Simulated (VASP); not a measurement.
# KYSe2 (P4/mmm) in VASP: further runs

Aim: see how the results for KYSe2 move with the level of theory and the settings. Levels: PBE, LDA. Tasks: single point.

All numbers are computed with VASP 6.6.1; they aren't measurements. Logs are shortened: lines on timing, memory, paths and dates and some standing lists are left out, and cuts for length are marked.

## (1) The cell of the first run

The structure is tetragonal, space group P4/mmm (No. 123). Conventional cell: a = 4.320 Å, b = 4.320 Å, c = 5.868 Å, α = 90.00°, β = 90.00°, γ = 90.00°. K (site symmetry 4/mmm) has 6 Se at 2.93 to 3.05 Å within 3.9 Å. Se (site symmetry 4/mmm) has 2 K at 2.93 Å and 4 Y at 3.05 Å within 3.9 Å. Within 3.9 Å of Se (site symmetry 4/mmm) lie 2 Y at 2.93 Å and 4 K at 3.05 Å. Y (site symmetry 4/mmm) has 6 Se at 2.93 to 3.05 Å within 3.9 Å.

## (2) Single point, PBE

File INCAR:

```
PREC = Accurate
ENCUT = 500
EDIFF = 1E-6
ISMEAR = 0
SIGMA = 0.01
LREAL = F
LASPH = T
NELM = 120
ALGO = Normal
ISIF = 2
LWAVE = F
LCHARG = F
GGA = PE
NBANDS = 24
GGA_COMPAT = F
```

File KPOINTS:

```
Automatic mesh
0
Gamma
  4 4 2
```

File POSCAR:

```
KYSe2
1.0
    4.3197464719      0.0000000000      0.0000000000
    0.0000000000      4.3197464719      0.0000000000
    0.0000000000      0.0000000000      5.8682761253
K Se Y
1 2 1
Direct
    0.0000000000      0.0000000000      0.0000000000
    0.0000000000      0.0000000000      0.5000000000
    0.5000000000      0.5000000000      0.0000000000
    0.5000000000      0.5000000000      0.5000000000
```

Potentials or basis: VASP PAW PBE potentials, release 64 (K_sv, Se, Y_sv).

Started as:

```sh
$ cat potpaw_PBE.64/K_sv/POTCAR potpaw_PBE.64/Se/POTCAR potpaw_PBE.64/Y_sv/POTCAR > POTCAR
$ mpirun -np 1 vasp_std > vasp.out
```

OUTCAR:

```text
PREC = Accurate
   ENCUT = 500
   EDIFF = 1E-6
   ISMEAR = 0
   LREAL = F
   LASPH = T
   NELM = 120
   ISIF = 2
   GGA = PE

 ion  position               nearest neighbor table
   1  0.000  0.000  0.000-   2 2.93   2 2.93   3 3.05   3 3.05   3 3.05   3 3.05
   2  0.000  0.000  0.500-   1 2.93   1 2.93   4 3.05   4 3.05   4 3.05   4 3.05
   3  0.500  0.500  0.000-   4 2.93   4 2.93   1 3.05   1 3.05   1 3.05   1 3.05
   4  0.500  0.500  0.500-   3 2.93   3 2.93   2 3.05   2 3.05   2 3.05   2 3.05

  LATTYP: Found a simple tetragonal cell.
 ALAT       =     4.3197464719
 C/A-ratio  =     1.3584769762

  Lattice vectors:

 A1 = (   4.3197464719,   0.0000000000,   0.0000000000)
 A2 = (   0.0000000000,   4.3197464719,   0.0000000000)
 A3 = (   0.0000000000,   0.0000000000,   5.8682761253)

Analysis of symmetry for initial positions (statically):
=====================================================================
 Subroutine PRICEL returns:
 Original cell was already a primitive cell.

 Routine SETGRP: Setting up the symmetry group for a
 simple tetragonal supercell.

 Subroutine GETGRP returns: Found 16 space group operations
 (whereof 16 operations were pure point group operations)
 out of a pool of 16 trial point group operations.

The static configuration has the point symmetry D_4h.

Analysis of symmetry for dynamics (positions and initial velocities):
=====================================================================
 Subroutine PRICEL returns:
 Original cell was already a primitive cell.

 Routine SETGRP: Setting up the symmetry group for a
 simple tetragonal supercell.

 Subroutine GETGRP returns: Found 16 space group operations
 (whereof 16 operations were pure point group operations)
 out of a pool of 16 trial point group operations.

The dynamic configuration has the point symmetry D_4h.

 Subroutine INISYM returns: Found 16 space group operations
 (whereof 16 operations are pure point group operations),
 and found     1 'primitive' translations

----------------------------------------------------------------------------------------

                                     Primitive cell

  volume of cell :     109.5033

  direct lattice vectors                    reciprocal lattice vectors
     4.319746472  0.000000000  0.000000000     0.231495067  0.000000000  0.000000000
     0.000000000  4.319746472  0.000000000     0.000000000  0.231495067  0.000000000
     0.000000000  0.000000000  5.868276125     0.000000000  0.000000000  0.170407796

  length of vectors
     4.319746472  4.319746472  5.868276125     0.231495067  0.231495067  0.170407796

  position of ions in fractional coordinates (direct lattice)
     0.000000000  0.000000000  0.000000000
     0.000000000  0.000000000  0.500000000
     0.500000000  0.500000000  0.000000000
     0.500000000  0.500000000  0.500000000

  ion indices of the primitive-cell ions
   primitive index   ion index
                 1           1
                 2           2
                 3           3
                 4           4

----------------------------------------------------------------------------------------

 KPOINTS: Automatic mesh

Automatic generation of k-mesh.
 Grid dimensions read from file:
 generate k-points for:    4    4    2

 Generating k-lattice:

  Cartesian coordinates                     Fractional coordinates (reciprocal lattice)
     0.057873767  0.000000000  0.000000000     0.250000000  0.000000000  0.000000000
     0.000000000  0.057873767  0.000000000     0.000000000  0.250000000  0.000000000
     0.000000000  0.000000000  0.085203898     0.000000000  0.000000000  0.500000000

  Length of vectors
     0.057873767  0.057873767  0.085203898

  Shift w.r.t. Gamma in fractional coordinates (k-lattice)
     0.000000000  0.000000000  0.000000000

 Subroutine IBZKPT returns following result:
 ===========================================

 Found     12 irreducible k-points:

 Following reciprocal coordinates:
            Coordinates               Weight
  0.000000  0.000000  0.000000      1.000000
  0.250000  0.000000  0.000000      4.000000
  0.500000  0.000000  0.000000      2.000000
  0.250000  0.250000  0.000000      4.000000
  0.500000  0.250000  0.000000      4.000000
  0.500000  0.500000  0.000000      1.000000
  0.000000  0.000000  0.500000      1.000000
  0.250000  0.000000  0.500000      4.000000
  0.500000  0.000000  0.500000      2.000000
  0.250000  0.250000  0.500000      4.000000
  0.500000  0.250000  0.500000      4.000000
  0.500000  0.500000  0.500000      1.000000
   k-points           NKPTS =     12   k-points in BZ     NKDIM =     12   number of bands    NBANDS=     24
   number of dos      NEDOS =    301   number of ions     NIONS =      4
   total plane-waves  NPLWV =  49152
   dimension x,y,z NGX =    32 NGY =   32 NGZ =   48
   dimension x,y,z NGXF=    64 NGYF=   64 NGZF=   96
   ions per type =               1   2   1
   NGX,Y,Z   is equivalent  to a cutoff of  12.32, 12.32, 13.60 a.u.
   NGXF,Y,Z  is equivalent  to a cutoff of  24.63, 24.63, 27.20 a.u.
 SYSTEM =  unknown system
   PREC   = accura    normal or accurate (medium, high low for compatibility)
   ISTART =      0    job   : 0-new  1-cont  2-samecut
   ICHARG =      2    charge: 1-file 2-atom 10-const
   ISPIN  =      1    spin polarized calculation?
   LNONCOLLINEAR =      F non collinear calculations
   LSORBIT =      F    spin-orbit coupling
   LASPH  =      T    aspherical Exc in radial PAW
   ENCUT  =  500.0 eV  36.75 Ry    6.06 a.u.   7.88  7.88 10.70*2*pi/ulx,y,z
   NELM   =    120;   NELMIN=  2; NELMDL= -5     # of ELM steps
   EDIFF  = 0.1E-05   stopping-criterion for ELM
   LREAL  =      F    real-space projection
   EDIFFG = 0.1E-04   stopping-criterion for IOM
   NSW    =      0    number of steps for IOM
   IBRION =     -1    ionic relax: 0-MD 1-quasi-New 2-CG
   NFREE  =      0    steps in history (QN), initial steepest desc. (CG)
   ISIF   =      2    stress and relaxation
   ISYM   =      2    0-nonsym 1-usesym 2-fastsym
   POTIM  = 0.5000    time-step for ionic-motion
   TEBEG  =    0.0;   TEEND  =   0.0 temperature during run
   PSTRESS=    0.0 pullay stress
   NELECT =      32.0000    total number of electrons
   NUPDOWN=      -1.0000    fix difference up-down
   EMIN   =  10.00;   EMAX   =-10.00  energy-range for DOS
   EFERMI =   0.00;   METHOD = LEGACY
   ISMEAR =     0;   SIGMA  =   0.01  broadening in eV -4-tet -1-fermi 0-gaus
   EFERMI_NEDOS =   21; number of points for ismear=-14 and -15
   IALGO  =     38    algorithm
   IMIX   =      4    mixing-type and parameters
     AMIX     =   0.40;   BMIX     =  1.00
     AMIX_MAG =   1.60;   BMIX_MAG =  1.00
  volume/ion in A,a.u.               =      27.38       184.74
  Fermi-wavevector in a.u.,A,eV,Ry     =   1.086382  2.052964 16.057941  1.180225
  Thomas-Fermi vector in A             =   2.222517
   LORBIT       =      0    0 simple, 1 ext, 2 COOP (PROOUT), +10 PAW based schemes
   GGA     = PE    functional components
   LHFCALC =     F    Hartree Fock is set to
   AEXX    =    0.0000 exact exchange contribution
   IVDW    =     0    specifies the selected vdW correction
   LEPSILON=     F    determine dielectric tensor
   LRPA    =     F    only Hartree local field effects (RPA)
 non-spin polarized calculation
 Gauss-broadening in eV      SIGMA  =   0.01
  energy-cutoff  :      500.00
  volume of cell :      109.50
 maximum number of plane-waves:      2808
 NGX is ok and might be reduce to    32

 number of electron      32.0000004 magnetization

 Free energy of the ion-electron system (eV)
  ---------------------------------------------------
  ext. energy  EPLUGINS =         0.00000000
  ---------------------------------------------------
  free energy    TOTEN  =       -20.14946377 eV

  energy without entropy =      -20.14946377  energy(sigma->0) =      -20.14946377

 E-fermi :   2.3187     XC(G=0):  -9.0835

 val. band max:        2.2800315539   @ k =   0.0000   0.0000   0.0000
 cond. band min:       2.3565272578   @ k =   0.0000   0.0000   0.0000
 fundamental gap:      0.0764957039
 Fermi energy:         2.3187295087

 k-point     1 :       0.0000    0.0000    0.0000
  band No.  band energies     occupation
      1     -41.3519      2.00000
      2     -26.1212      2.00000
      3     -21.2969      2.00000
      4     -21.2969      2.00000
      5     -21.1677      2.00000
      6     -10.3163      2.00000
[... 16 lines left out ...]
     23       7.4027      0.00000
     24       8.1679      0.00000

 k-point     2 :       0.2500    0.0000    0.0000
  band No.  band energies     occupation
      1     -41.3511      2.00000
      2     -26.1178      2.00000
      3     -21.3248      2.00000
      4     -21.2931      2.00000
      5     -21.1657      2.00000
      6     -10.2026      2.00000
[... 16 lines left out ...]
     23       8.2493      0.00000
     24       8.6508      0.00000

 k-point     3 :       0.5000    0.0000    0.0000
  band No.  band energies     occupation
      1     -41.3502      2.00000
      2     -26.1143      2.00000
      3     -21.3524      2.00000
      4     -21.2893      2.00000
      5     -21.1637      2.00000
      6     -10.3181      2.00000
[... 16 lines left out ...]
     23       7.7236      0.00000
     24       9.0986      0.00000
[... 190 lines left out ...]
 k-point    11 :       0.5000    0.2500    0.5000
  band No.  band energies     occupation
      1     -41.3493      2.00000
      2     -26.1107      2.00000
      3     -21.3448      2.00000
      4     -21.3131      2.00000
      5     -21.1681      2.00000
      6     -10.7063      2.00000
[... 16 lines left out ...]
     23       8.3201      0.00000
     24       8.6442      0.00000

 k-point    12 :       0.5000    0.5000    0.5000
  band No.  band energies     occupation
      1     -41.3485      2.00000
      2     -26.1077      2.00000
      3     -21.3369      2.00000
      4     -21.3369      2.00000
      5     -21.1662      2.00000
      6     -10.7244      2.00000
[... 16 lines left out ...]
     23       7.9962      0.00000
     24      10.0675      0.00000

------------------------ aborting loop because EDIFF is reached ----------------------------------------

  FORCE on cell =-STRESS in cart. coord.  units (eV):
  Direction    XX          YY          ZZ          XY          YZ          ZX
  --------------------------------------------------------------------------------------
  -------------------------------------------------------------------------------------
  Total        0.4867434      0.4867434      1.1225124      0.0000000      0.0000000      0.0000000
  in kB        7.1216993      7.1216993     16.4238387      0.0000000      0.0000000      0.0000000
  external PRESSURE =      10.2224124 kB  Pullay stress =       0.0000000 kB

 VOLUME and BASIS-vectors are now :
 -----------------------------------------------------------------------------
  energy-cutoff  :      500.00
  volume of cell :      109.50
      direct lattice vectors                 reciprocal lattice vectors
     4.319746472  0.000000000  0.000000000     0.231495067  0.000000000  0.000000000
     0.000000000  4.319746472  0.000000000     0.000000000  0.231495067  0.000000000
     0.000000000  0.000000000  5.868276125     0.000000000  0.000000000  0.170407796

 POSITION                                       TOTAL-FORCE (eV/Angst)
 -----------------------------------------------------------------------------------
      0.00000      0.00000      0.00000         0.000000      0.000000      0.000000
      0.00000      0.00000      2.93414         0.000000      0.000000      0.000000
      2.15987      2.15987      0.00000         0.000000      0.000000      0.000000
      2.15987      2.15987      2.93414         0.000000      0.000000      0.000000
 -----------------------------------------------------------------------------------
    total drift:                                0.000000     -0.000000     -0.000000

  FREE ENERGIE OF THE ION-ELECTRON SYSTEM (eV)
  ---------------------------------------------------
  free  energy   TOTEN  =       -20.1494637664 eV

  energy  without entropy=      -20.1494637662  energy(sigma->0) =      -20.14946377
```

It took 52 s on 1 thread of Intel Xeon (Emerald Rapids), shared host; peak memory 0.23 GiB.

What came out:

```yaml
Free_energy: -20.1495 eV
Pressure: 1.0 GPa
Band_gap_on_the_k_mesh: 0.08 eV
```

Caveat: the k points lie up to 0.54 Å⁻¹ apart; semilocal functionals underestimate gaps, and a narrow one can read as zero.

## (3) Single point, LDA

File INCAR:

```
SYSTEM = KYSe2
  PREC = Accurate
  ENCUT = 500
  EDIFF = 1E-6
  ISMEAR = 0
  SIGMA = 0.01
  LREAL = .FALSE.
  LASPH = .TRUE.
  NELM = 120
  ALGO = Normal
  ISIF = 2
  LWAVE = .FALSE.
  LCHARG = .TRUE.
  LELF = .TRUE.
  LVHAR = .TRUE.
  NBANDS = 24
  GGA_COMPAT = .FALSE.
```

File KPOINTS:

```
regular mesh
0
G
  4 4 2
  0 0 0
```

POSCAR is that of step 2.

Potentials or basis: VASP PAW LDA potentials, release 64 (K_sv, Se, Y_sv).

Started as:

```sh
$ cat potpaw_LDA.64/K_sv/POTCAR potpaw_LDA.64/Se/POTCAR potpaw_LDA.64/Y_sv/POTCAR > POTCAR
$ mpirun -np 1 vasp_std > vasp.out
```

It took 24 s on 1 thread of Intel Xeon 8481C, shared host; peak memory 0.2 GiB.

Results (log left out):

```
Free energy            : -22.2930 eV
Pressure               : -3.1 GPa
Band gap on the k mesh : 0.01 eV
```

Stress tensor (GPa, compression positive):
```
-3.38  0.00  0.00
 0.00 -3.38  0.00
 0.00  0.00 -2.56
```

Levels at points of the mesh, in eV from the valence-band top:
```csv
k point,band 13,band 14,band 15,band 16,band 17,band 18,band 19,band 20
"(0.00, 0.00, 0.00)",-1.84,-0.43,0.00,0.00,0.01,1.67,1.77,1.90
"(0.50, 0.00, 0.00)",-1.83,-1.77,-1.61,-0.62,2.23,2.55,2.60,3.00
"(0.50, 0.50, 0.00)",-1.22,-1.07,-0.67,-0.67,0.71,0.71,2.59,2.89
"(0.00, 0.00, 0.50)",-1.86,-1.86,-0.52,-0.52,0.10,1.79,1.85,3.14
"(0.50, 0.00, 0.50)",-2.86,-2.45,-0.99,-0.91,2.64,3.20,3.24,3.54
"(0.50, 0.50, 0.50)",-2.63,-1.89,-1.47,-1.47,2.52,2.52,2.65,2.92
```

Caveat: the k points lie up to 0.54 Å⁻¹ apart; semilocal functionals underestimate gaps, and a narrow one can read as zero. A k mesh can miss the band edges.
